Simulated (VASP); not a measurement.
A run of VASP 6.6.1 is set up as follows.

INCAR

```
PREC     = Accurate       # precision mode
ENCUT    = 520            # plane-wave cutoff, eV
EDIFF    = 1E-6           # SCF threshold, eV
ISMEAR   = 0              # smearing method
SIGMA    = 0.1            # smearing width, eV
LREAL    = F              # projectors in reciprocal space
LASPH    = T              # aspherical terms in the spheres
NELM     = 80             # most SCF steps
ALGO     = Normal         # electronic algorithm
ISIF     = 2              # what is computed and relaxed
LWAVE    = F              # write WAVECAR
LCHARG   = T              # write CHGCAR
GGA      = PS             # functional
LELF     = T              # ELF
LVHAR    = T            
NBANDS   = 33             # bands
```

File KPOINTS:

```
regular mesh
0
Gamma
  1 1 1
```

The input POSCAR:

```
Hf2Si
1.0
   -3.2558375624      3.2671089426      2.5817996185
    3.2696721442     -3.3036578502      2.6456923626
    3.2288684760      3.2766887639     -2.6281483337
Hf Si
4 2
Direct
    0.8375838124      0.6477639333      0.5011960718
    0.3444512279      0.8354640466      0.1810520348
    0.1611596586      0.3447014338      0.4963448871
    0.6450144328      0.1585558437      0.8048570565
    0.7609973863      0.7628270325      0.0135526970
    0.2570214359      0.2521287571     -0.0085572422
```

Potentials or basis: VASP PAW PBE potentials, release 64 (Hf_pv, Si).

Launch:

```bash
$ cat potpaw_PBE.64/Hf_pv/POTCAR potpaw_PBE.64/Si/POTCAR > POTCAR
$ mpirun -np 1 vasp_gam > vasp.out
```

Q: Predict the largest force.

A: 2.026 eV/Å.

Q: Estimate the pressure.

A: -3.3 GPa.

Forces in eV/Å, atoms in the order of the input:
```
Hf  -1.329  1.002  0.559
Hf   1.640  0.869  0.038
Hf   1.630 -1.198 -0.104
Hf  -1.637 -0.101  0.203
Si  -0.834 -0.507 -0.080
Si   0.530 -0.064 -0.615
```

Caveat: the k points lie up to 1.53 Å⁻¹ apart, too coarse for converged energies, forces and pressures; the PAW data sets were made with another functional, which shifts forces and pressure a little.

Run time: the PBEsol single point behind this (6 atoms in its input) needed 7.1 s of wall time on one MPI rank of Intel Xeon 6975P-C (Granite Rapids). The host was shared with other jobs, which can slow a run.
